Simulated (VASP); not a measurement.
A run of VASP 6.6.1 is set up as follows.

The input INCAR:

```
PREC = Accurate
ENCUT = 600
EDIFF = 1E-6
ISMEAR = 0
SIGMA = 0.1
LREAL = False
LASPH = True
NELM = 60
ALGO = Fast
ISIF = 3
LWAVE = False
LCHARG = False
GGA = PE
IBRION = 2
NSW = 100
EDIFFG = -0.01
```

File KPOINTS:

```
regular mesh
0
Gamma
  10 10 6
```

The input POSCAR:

```
SiW2
1.0
    3.6954156442      0.0000000000      0.0000000000
    0.0000000000      3.6954156442      0.0000000000
    0.0000000000      0.0000000000      6.7532712273
Si W
2 4
Direct
    0.0000000000      0.5000000000      0.7143511265
    0.5000000000      0.0000000000      0.2856488735
    0.0000000000      0.0000000000      0.0000000000
    0.5000000000      0.5000000000      0.0000000000
    0.0000000000      0.5000000000      0.3402506299
    0.5000000000      0.0000000000      0.6597493701
```

Potentials or basis: VASP PAW PBE potentials, release 64 (Si, W_sv).

Run with:

```sh
$ cat potpaw_PBE.64/Si/POTCAR potpaw_PBE.64/W_sv/POTCAR > POTCAR
$ mpirun -np 1 vasp_std > vasp.out
```

Q: Estimate the band gap on the k mesh.

A: Zero (bands 32 and 33 overlap by 0.97 eV).

Q: Estimate the space group after relaxing (to 0.1 Å).

A: P4/nmm (No. 129).

Q: Predict the relaxed volume.

A: 15.37 Å³/atom.

Q: Estimate the relaxed cell.

A: a = 3.694 Å, b = 3.694 Å, c = 6.760 Å, α = 90.00°, β = 90.00°, γ = 90.00°.

Step by step:
| step | energy change (eV) | largest force (eV/Å) | pressure (GPa) | volume (Å³) |
| --- | --- | --- | --- | --- |
| 1 | 0.0000 | 0.1088 | 0.21 | 92.22 |
| 2 | -0.0003 | 0.0115 | -0.64 | 92.49 |
| 3 | -0.0005 | 0.0441 | -0.31 | 92.39 |
| 4 | -0.0007 | 0.0207 | 0.23 | 92.16 |
| 5 | -0.0008 | 0.0115 | 0.02 | 92.24 |
| 6 | -0.0008 | 0.0110 | 0.04 | 92.25 |
| 7 | -0.0007 | 0.0252 | -0.15 | 92.32 |
| 8 | -0.0008 | 0.0109 | 0.00 | 92.25 |
| 9 | -0.0008 | 0.0042 | 0.00 | 92.25 |

Caveat: spin-orbit coupling is left out, which moves the levels of the heavy elements.

Time and hardware: the PBE cell relaxation behind this (6 atoms in its input) took 32 min (wall time) on one MPI rank of Intel Xeon 8259CL. The host was shared with other jobs.
